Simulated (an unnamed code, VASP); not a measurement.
**Mg5ZnO6: VASP beside the unnamed code**

```
CELL_PARAMETERS angstrom
3.01879 0.00000 0.00000
-1.50940 2.61435 0.00000
0.00000 0.00000 14.76733
ATOMIC_POSITIONS crystal
Mg 0.33333 0.66667 0.83230
Mg 0.66667 0.33333 0.16770
Mg 0.33333 0.66667 0.33390
Mg 0.00000 0.00000 0.50000
Mg 0.66667 0.33333 0.66610
Zn 0.00000 0.00000 0.00000
O 0.66667 0.33333 0.91340
O 0.33333 0.66667 0.08660
O 0.00000 0.00000 0.25086
O 0.66667 0.33333 0.41695
O 0.33333 0.66667 0.58305
O 0.00000 0.00000 0.74914
```

Alike in both runs: functional PBE; k mesh 6 × 6 × 2; occupations gaussian, width 0.1 eV; no spin polarisation.

The unnamed code relaxed the structure, and its values are those at the end. VASP's run is a single point on that final structure, the one shown.

```csv
,VASP,unnamed code
version,VASP 6.6.1,unnamed code
potentials or method,"VASP PAW PBE potentials, release 64 (Mg, Zn, O)","scalar-relativistic, plane waves, PAW"
plane-wave cutoff (eV),520,420
valence electrons in the cell,58,98
```

|  | VASP | unnamed code | unnamed code less VASP |
| --- | --- | --- | --- |
| gap on the k mesh at the Fermi level (eV) | 3.28 | 3.30 | +0.022 |
| least direct gap on the mesh (eV) | 3.28 | 3.30 | +0.022 |
| pressure (GPa) | -0.4 | 0.0 | +0.45 |
| rms of the force components (eV/Å) | 0.017 | 0.000 | -0.0165 |

VASP's potentials hold 58 valence electrons a cell and the unnamed code's 98, so a difference there can come from the potentials and not from the codes.

How long it took:

|  | VASP | unnamed code |
| --- | --- | --- |
| wall time | not given | 23 s |
| run on | 1 core | 1 thread |
| processor | Intel Xeon 8259CL | Intel Xeon at 2.5 GHz (Skylake/Cascade Lake) |
| launch command | `mpirun -np 1 vasp_std > vasp.out` | `dft run input.yaml --threads 1 --pin off --max-ram 2560MiB --backend cpu --events-out ev --progress --plain --runs-dir out` |

Each time is that of a single run on a host shared with other jobs, which can slow it. The unnamed code's time covers its whole relaxation, of 2 steps. The unnamed code was a development build.
